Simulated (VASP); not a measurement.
# Ru (P6_3/mmc) in VASP: further runs

The runs below take Ru through relaxation of cell and atoms, with PBE+D4, PBEsol.

Everything below comes from runs of VASP 6.6.1. Logs are shortened: lines on timing, memory, paths and dates and some standing lists are left out, and cuts for length are marked.

### Step 1. The cell of the first run

It takes space group P6_3/mmc (No. 194, hexagonal). The conventional cell has a = 2.706 Å, b = 2.706 Å, c = 4.282 Å, α = 90.00°, β = 90.00°, γ = 120.00°. Ru (site symmetry -6m2) has 12 Ru at 2.65 to 2.71 Å within 3.5 Å.

### Step 2. Relaxation of cell and atoms, PBE+D4

The input, INCAR:

```
SYSTEM = Ru
  ALGO = Normal
  EDIFF = 1E-7
  EDIFFG = -0.02
  ENCUT = 500
  GGA = PE
  GGA_COMPAT = .FALSE.
  IBRION = 2
  ISIF = 3
  ISMEAR = -1
  IVDW = 13
  LASPH = .TRUE.
  LCHARG = .FALSE.
  LREAL = .FALSE.
  LWAVE = .FALSE.
  NELM = 120
  NELMIN = 4
  NSW = 80
  PREC = Accurate
  SIGMA = 0.15
```

The input, KPOINTS:

```
k-points
0
G
  13 13 7
  0 0 0
```

The input, POSCAR:

```
Ru
1.0
    2.7058000000      0.0000000000      0.0000000000
   -1.3529000000      2.3432920000      0.0000000000
    0.0000000000      0.0000000000      4.2819000000
Ru
2
Direct
    0.3333333333      0.6666666667      0.2500000000
    0.6666666667      0.3333333333      0.7500000000
```

Potentials or basis: VASP PAW PBE potentials, release 64 (Ru_pv).

Launch:

```sh
$ cat potpaw_PBE.64/Ru_pv/POTCAR > POTCAR
$ mpirun -np 1 vasp_std > vasp.out
```

OUTCAR:

```text
SYSTEM = Ru
   EDIFF = 1E-7
   EDIFFG = -0.02
   ENCUT = 500
   GGA = PE
   IBRION = 2
   ISIF = 3
   ISMEAR = -1
   IVDW = 13
   LASPH = .TRUE.
   LREAL = .FALSE.
   NELM = 120
   NELMIN = 4
   NSW = 80
   PREC = Accurate

 ion  position               nearest neighbor table
   1  0.333  0.667  0.250-   2 2.65   2 2.65   2 2.65   2 2.65   2 2.65   2 2.65
   2  0.667  0.333  0.750-   1 2.65   1 2.65   1 2.65   1 2.65   1 2.65   1 2.65

  LATTYP: Found a hexagonal cell.
 ALAT       =     2.7058000000
 C/A-ratio  =     1.5824894671

  Lattice vectors:

 A1 = (   2.7058000000,   0.0000000000,   0.0000000000)
 A2 = (  -1.3529000000,   2.3432920000,   0.0000000000)
 A3 = (   0.0000000000,   0.0000000000,   4.2819000000)

Analysis of symmetry for initial positions (statically):
=====================================================================
 Subroutine PRICEL returns:
 Original cell was already a primitive cell.

 Routine SETGRP: Setting up the symmetry group for a
 hexagonal supercell.

 Subroutine GETGRP returns: Found 24 space group operations
 (whereof 12 operations were pure point group operations)
 out of a pool of 24 trial point group operations.

The static configuration has the point symmetry D_3d.
 The point group associated with its full space group is D_6h.

Analysis of symmetry for dynamics (positions and initial velocities):
=====================================================================
 Subroutine PRICEL returns:
 Original cell was already a primitive cell.

 Routine SETGRP: Setting up the symmetry group for a
 hexagonal supercell.

 Subroutine GETGRP returns: Found 24 space group operations
 (whereof 12 operations were pure point group operations)
 out of a pool of 24 trial point group operations.

The dynamic configuration has the point symmetry D_3d.
 The point group associated with its full space group is D_6h.

 Subroutine INISYM returns: Found 24 space group operations
 (whereof 12 operations are pure point group operations),
 and found     1 'primitive' translations

----------------------------------------------------------------------------------------

                                     Primitive cell

  volume of cell :      27.1493

  direct lattice vectors                    reciprocal lattice vectors
     2.705800000  0.000000000  0.000000000     0.369576465  0.213375030  0.000000000
    -1.352900000  2.343292000  0.000000000     0.000000000  0.426750059  0.000000000
     0.000000000  0.000000000  4.281900000     0.000000000  0.000000000  0.233541185

  length of vectors
     2.705800000  2.705800400  4.281900000     0.426750122  0.426750059  0.233541185

  position of ions in fractional coordinates (direct lattice)
     0.333333333  0.666666667  0.250000000
     0.666666667  0.333333333  0.750000000

  ion indices of the primitive-cell ions
   primitive index   ion index
                 1           1
                 2           2

----------------------------------------------------------------------------------------

 KPOINTS: k-points

Automatic generation of k-mesh.
 Grid dimensions read from file:
 generate k-points for:   13   13    7

 Generating k-lattice:

  Cartesian coordinates                     Fractional coordinates (reciprocal lattice)
     0.028428959  0.016413464  0.000000000     0.076923077  0.000000000  0.000000000
     0.000000000  0.032826928  0.000000000     0.000000000  0.076923077  0.000000000
     0.000000000  0.000000000  0.033363026     0.000000000  0.000000000  0.142857143

  Length of vectors
     0.032826932  0.032826928  0.033363026

  Shift w.r.t. Gamma in fractional coordinates (k-lattice)
     0.000000000  0.000000000  0.000000000

 Subroutine IBZKPT returns following result:
 ===========================================

 Found     84 irreducible k-points:

 Following reciprocal coordinates:
            Coordinates               Weight
  0.000000  0.000000  0.000000      1.000000
  0.076923  0.000000  0.000000      6.000000
  0.153846 -0.000000  0.000000      6.000000
  0.230769 -0.000000  0.000000      6.000000
  0.307692 -0.000000  0.000000      6.000000
  0.384615  0.000000  0.000000      6.000000
[... 16 lines left out ...]
  0.076923  0.000000  0.142857     12.000000
  0.153846 -0.000000  0.142857     12.000000
 [... further k-points ...]
   k-points           NKPTS =     84   k-points in BZ     NKDIM =     84   number of bands    NBANDS=     18
   number of dos      NEDOS =    301   number of ions     NIONS =      2
   total plane-waves  NPLWV =  12800
   dimension x,y,z NGX =    20 NGY =   20 NGZ =   32
   dimension x,y,z NGXF=    40 NGYF=   40 NGZF=   64
   ions per type =               2
   NGX,Y,Z   is equivalent  to a cutoff of  12.29, 12.29, 12.42 a.u.
   NGXF,Y,Z  is equivalent  to a cutoff of  24.58, 24.58, 24.85 a.u.
 SYSTEM =  Ru
   PREC   = accura    normal or accurate (medium, high low for compatibility)
   ISTART =      0    job   : 0-new  1-cont  2-samecut
   ICHARG =      2    charge: 1-file 2-atom 10-const
   ISPIN  =      1    spin polarized calculation?
   LNONCOLLINEAR =      F non collinear calculations
   LSORBIT =      F    spin-orbit coupling
   LASPH  =      T    aspherical Exc in radial PAW
   ENCUT  =  500.0 eV  36.75 Ry    6.06 a.u.   4.93  4.93  7.81*2*pi/ulx,y,z
   NELM   =    120;   NELMIN=  4; NELMDL= -5     # of ELM steps
   EDIFF  = 0.1E-06   stopping-criterion for ELM
   LREAL  =      F    real-space projection
   EDIFFG = -.2E-01   stopping-criterion for IOM
   NSW    =     80    number of steps for IOM
   IBRION =      2    ionic relax: 0-MD 1-quasi-New 2-CG
   NFREE  =      1    steps in history (QN), initial steepest desc. (CG)
   ISIF   =      3    stress and relaxation
   ISYM   =      2    0-nonsym 1-usesym 2-fastsym
   POTIM  = 0.5000    time-step for ionic-motion
   TEBEG  =    0.0;   TEEND  =   0.0 temperature during run
   PSTRESS=    0.0 pullay stress
   NELECT =      28.0000    total number of electrons
   NUPDOWN=      -1.0000    fix difference up-down
   EMIN   =  10.00;   EMAX   =-10.00  energy-range for DOS
   EFERMI =   0.00;   METHOD = LEGACY
   ISMEAR =    -1;   SIGMA  =   0.15  broadening in eV -4-tet -1-fermi 0-gaus
   EFERMI_NEDOS =   21; number of points for ismear=-14 and -15
   IALGO  =     38    algorithm
   IMIX   =      4    mixing-type and parameters
     AMIX     =   0.40;   BMIX     =  1.00
     AMIX_MAG =   1.60;   BMIX_MAG =  1.00
  volume/ion in A,a.u.               =      13.57        91.61
  Fermi-wavevector in a.u.,A,eV,Ry     =   1.654022  3.125648 37.222669  2.735789
  Thomas-Fermi vector in A             =   2.742361
   LORBIT       =      0    0 simple, 1 ext, 2 COOP (PROOUT), +10 PAW based schemes
   GGA     = PE    functional components
   LHFCALC =     F    Hartree Fock is set to
   AEXX    =    0.0000 exact exchange contribution
   IVDW    =    13    specifies the selected vdW correction
   LEPSILON=     F    determine dielectric tensor
   LRPA    =     F    only Hartree local field effects (RPA)
 conjugate gradient relaxation of ions
 non-spin polarized calculation
  energy-cutoff  :      500.00
  volume of cell :       27.15
 maximum number of plane-waves:       703
 NGX is ok and might be reduce to    20

--------------------------------------- Ionic step        1  -------------------------------------------

 number of electron      28.0000009 magnetization

 Free energy of the ion-electron system (eV)
  ---------------------------------------------------
  ext. energy  EPLUGINS =         0.00000000
  ---------------------------------------------------
  free energy    TOTEN  =       -18.52032767 eV

  energy without entropy =      -18.38885113  energy(sigma->0) =      -18.45458940

------------------------ aborting loop because EDIFF is reached ----------------------------------------

  DFT-D4 for vdW energy calculation

  Edisp (eV):   -1.05059

  FORCE on cell =-STRESS in cart. coord.  units (eV):
  Direction    XX          YY          ZZ          XY          YZ          ZX
  --------------------------------------------------------------------------------------
  -------------------------------------------------------------------------------------
  Total      -0.07205    -0.07205    -0.27775    -0.00000    -0.00000     0.00000
  in kB      -4.25189    -4.25190   -16.39074    -0.00000    -0.00000     0.00000
  external pressure =       -8.30 kB  Pullay stress =        0.00 kB

 VOLUME and BASIS-vectors are now :
 -----------------------------------------------------------------------------
  energy-cutoff  :      500.00
  volume of cell :       27.15
      direct lattice vectors                 reciprocal lattice vectors
     2.705800000  0.000000000  0.000000000     0.369576465  0.213375030  0.000000000
    -1.352900000  2.343292000  0.000000000     0.000000000  0.426750059  0.000000000
     0.000000000  0.000000000  4.281900000     0.000000000  0.000000000  0.233541185
[... 121 lines left out ...]
 POSITION                                       TOTAL-FORCE (eV/Angst)
 -----------------------------------------------------------------------------------
     -0.00000      1.56294      1.06734        -0.000000     -0.000000      0.000000
      1.35354      0.78147      3.20201         0.000000      0.000000     -0.000000
 -----------------------------------------------------------------------------------
    total drift:                               -0.000000      0.000000     -0.000000

  FREE ENERGIE OF THE ION-ELECTRON SYSTEM (eV)
  ---------------------------------------------------
  free  energy   TOTEN  =       -19.5712357237 eV

  energy  without entropy=      -19.4405340879  energy(sigma->0) =      -19.50588491

--------------------------------------- Ionic step        5  -------------------------------------------

 number of electron      28.0000006 magnetization

 Free energy of the ion-electron system (eV)
  ---------------------------------------------------
  ext. energy  EPLUGINS =         0.00000000
  ---------------------------------------------------
  free energy    TOTEN  =       -18.51822772 eV

  energy without entropy =      -18.38752204  energy(sigma->0) =      -18.45287488

 E-fermi :  12.9151     XC(G=0): -14.1356

 val. band max:       12.9150693373   @ k =   0.2308  -0.0000   0.2857
 cond. band min:      12.9202408104   @ k =   0.3846   0.0769   0.4286
 fundamental gap:      0.0051714732
 Fermi energy:        12.9151198865

 k-point     1 :       0.0000    0.0000    0.0000
  band No.  band energies     occupation
      1     -30.7701      2.00000
      2     -29.8291      2.00000
      3     -29.8291      2.00000
      4     -29.6554      2.00000
      5     -29.6554      2.00000
      6     -29.6106      2.00000
[... 10 lines left out ...]
     17      14.0777      0.00086
     18      14.2141      0.00035
[... 463 lines left out ...]
 k-point    24 :       0.1538   -0.0000    0.1429
  band No.  band energies     occupation
      1     -30.6484      2.00000
      2     -29.9764      2.00000
      3     -29.8728      2.00000
      4     -29.8606      2.00000
      5     -29.6885      2.00000
      6     -29.6715      2.00000
[... 10 lines left out ...]
     17      14.3060      0.00019
     18      17.0589      0.00000

 [... further k-points ...]

------------------------ aborting loop because EDIFF is reached ----------------------------------------

  DFT-D4 for vdW energy calculation

  Edisp (eV):   -1.05304

  FORCE on cell =-STRESS in cart. coord.  units (eV):
  Direction    XX          YY          ZZ          XY          YZ          ZX
  --------------------------------------------------------------------------------------
  -------------------------------------------------------------------------------------
  Total      -0.00141    -0.00141    -0.00040     0.00000     0.00000     0.00000
  in kB      -0.08333    -0.08333    -0.02389     0.00000     0.00000     0.00000
  external pressure =       -0.06 kB  Pullay stress =        0.00 kB

 VOLUME and BASIS-vectors are now :
 -----------------------------------------------------------------------------
  energy-cutoff  :      500.00
  volume of cell :       27.08
      direct lattice vectors                 reciprocal lattice vectors
     2.705819918 -0.000000000 -0.000000000     0.369573745  0.213373459  0.000000000
    -1.352909959  2.343309249  0.000000000     0.000000000  0.426746918  0.000000000
     0.000000000 -0.000000000  4.271347581     0.000000000 -0.000000000  0.234118151

 POSITION                                       TOTAL-FORCE (eV/Angst)
 -----------------------------------------------------------------------------------
     -0.00000      1.56221      1.06784        -0.000000      0.000000     -0.000000
      1.35291      0.78110      3.20351         0.000000     -0.000000      0.000000
 -----------------------------------------------------------------------------------
    total drift:                               -0.000000      0.000000     -0.000000

  FREE ENERGIE OF THE ION-ELECTRON SYSTEM (eV)
  ---------------------------------------------------
  free  energy   TOTEN  =       -19.5712637718 eV

  energy  without entropy=      -19.4405580862  energy(sigma->0) =      -19.50591093

 reached required accuracy - stopping structural energy minimisation
```

Wall time 1.8 min (1 thread of Intel Xeon 8481C, shared host); peak memory 0.16 GiB.

What came out:

```yaml
Free_energy: -19.5713 eV
Relaxed_volume: 13.54 Å³/atom
Relaxed_cell: a = 2.706 Å, b = 2.706 Å, c = 4.271 Å, α = 90.00°, β = 90.00°, γ = 120.00°
Space_group_after_relaxing_to_0.1_Å: P6_3/mmc (No. 194)
Energy_gained_by_relaxing: 0.2 meV/atom
Ionic_steps: 5
Pressure_after_relaxing: 0.0 GPa
Band_gap_on_the_k_mesh: zero (bands 14 and 15 overlap by 3.02 eV)
Dispersion_energy_per_atom: -0.527 eV
```

The path:
| step | energy change (eV) | largest force (eV/Å) | pressure (GPa) | volume (Å³) |
| --- | --- | --- | --- | --- |
| 1 | 0.0000 | 0.0000 | -0.83 | 27.15 |
| 2 | 0.0015 | 0.0000 | 2.62 | 26.87 |
| 3 | -0.0003 | 0.0000 | 0.15 | 27.07 |
| 4 | -0.0003 | 0.0000 | -0.14 | 27.10 |
| 5 | -0.0003 | 0.0000 | -0.01 | 27.08 |

Final structure:
```
CELL_PARAMETERS angstrom
2.70582 0.00000 0.00000
-1.35291 2.34331 0.00000
0.00000 0.00000 4.27135
ATOMIC_POSITIONS crystal
Ru 0.33333 0.66667 0.25000
Ru 0.66667 0.33333 0.75000
```

### Step 3. Relaxation of cell and atoms, PBEsol

The input, INCAR:

```
ALGO = Normal
EDIFF = 1E-7
EDIFFG = -0.02
ENCUT = 500
GGA = PS
GGA_COMPAT = F
IBRION = 2
ISIF = 3
ISMEAR = -1
LASPH = T
LCHARG = F
LREAL = F
LWAVE = F
NELM = 120
NELMIN = 4
NSW = 80
PREC = Accurate
SIGMA = 0.15
```

The input, KPOINTS:

```
k-points
0
Gamma
  13 13 7
```

POSCAR is that of step 2.

Potentials or basis: VASP PAW PBE potentials, release 64 (Ru_pv).

Launch:

```sh
$ cat potpaw_PBE.64/Ru_pv/POTCAR > POTCAR
$ mpirun -np 1 vasp_std > vasp.out
```

Run time: 3.8 min. Hardware: 1 thread of Intel Xeon 8481C, shared host; peak memory 0.16 GiB.

It converged, with:

```
Free energy                           : -20.3973 eV
Relaxed volume                        : 13.34 Å³/atom
Relaxed cell                          : a = 2.692 Å, b = 2.692 Å, c = 4.249 Å, α = 90.00°, β = 90.00°, γ = 120.00°
Space group after relaxing (to 0.1 Å) : P6_3/mmc (No. 194)
Energy gained by relaxing             : 4.4 meV/atom
Ionic steps                           : 7
Pressure after relaxing               : 0.1 GPa
Band gap on the k mesh                : zero (bands 14 and 15 overlap by 3.11 eV)
```

The path:
| step | energy change (eV) | largest force (eV/Å) | pressure (GPa) | volume (Å³) |
| --- | --- | --- | --- | --- |
| 1 | 0.0000 | 0.0000 | -5.79 | 27.15 |
| 2 | 0.0822 | 0.0000 | 21.57 | 25.27 |
| 3 | -0.0088 | 0.0000 | -0.11 | 26.69 |
| 4 | -0.0088 | 0.0000 | 0.03 | 26.68 |
| 5 | -0.0088 | 0.0000 | 0.15 | 26.67 |
| 6 | -0.0088 | 0.0000 | 0.10 | 26.67 |
| 7 | -0.0089 | 0.0000 | 0.12 | 26.67 |

Final structure:
```
Ru
1.0
     2.69232    0.00000    0.00000
    -1.34616    2.33162    0.00000
     0.00000    0.00000    4.24894
Ru
2
Direct
  0.33333 0.66667 0.25000
  0.66667 0.33333 0.75000
```

Levels at points of the mesh, in eV from the Fermi level:
| k point | band 11 | band 12 | band 13 | band 14 | band 15 | band 16 | band 17 | band 18 |
| --- | --- | --- | --- | --- | --- | --- | --- | --- |
| (0.00, 0.00, 0.00) | -2.49 | -1.99 | -1.99 | -1.47 | -1.47 | 1.20 | 1.20 | 1.26 |

Caveat: the PAW data sets were made with another functional, which shifts forces and pressure a little.
